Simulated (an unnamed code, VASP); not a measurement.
# One calculation of C, two programs

```
CELL_PARAMETERS angstrom
2.47372 0.00000 0.00000
-1.23686 2.14231 0.00000
0.00000 0.00000 4.19792
ATOMIC_POSITIONS crystal
C 0.33333 0.66667 0.99983
C 0.66667 0.33333 0.49983
C 0.33333 0.66667 0.37417
C 0.66667 0.33333 0.87417
```

Change from the starting cell: strained cell.

Alike in both runs: functional LDA; k mesh 9 × 9 × 6; occupations gaussian, width 0.02 eV; no spin polarisation.

The unnamed code relaxed the structure, and its values are those at the end. VASP's run is a single point on that final structure, the one shown.

```csv
,VASP,unnamed code
version,VASP 6.6.1,unnamed code
potentials or method,"VASP PAW LDA potentials, release 64 (C_h), cutoff 910 eV","scalar-relativistic, plane waves, PAW"
valence electrons in the cell,16,16
```

```tsv
	VASP	unnamed code	unnamed code less VASP
gap on the k mesh at the Fermi level (eV)	3.02	3.04	+0.019
least direct gap on the mesh (eV)	4.82	4.81	-0.001
rms of the force components (eV/Å)	0.004	0.001	-0.0033
```

LDA's correlation is that of Perdew and Zunger in VASP and of Perdew and Wang (1992) in the unnamed code. The unnamed code's warnings: stress scf threshold loose.

Noted on VASP's run: the cutoff is short for stress, so the pressure is rough.

How long it took:

- unnamed code: 0.49 s of wall time on 4 threads of an Intel Xeon Platinum 8488C (Sapphire Rapids), started by `dft run input.yaml --threads 4 --pin off --max-ram 10240MiB --backend cpu --events-out ev --progress --plain --runs-dir out`.

Each time is that of a single run on a shared host, so it is rough. The unnamed code's time covers its whole relaxation. The unnamed code was a development build. These times show the scale of the cost.
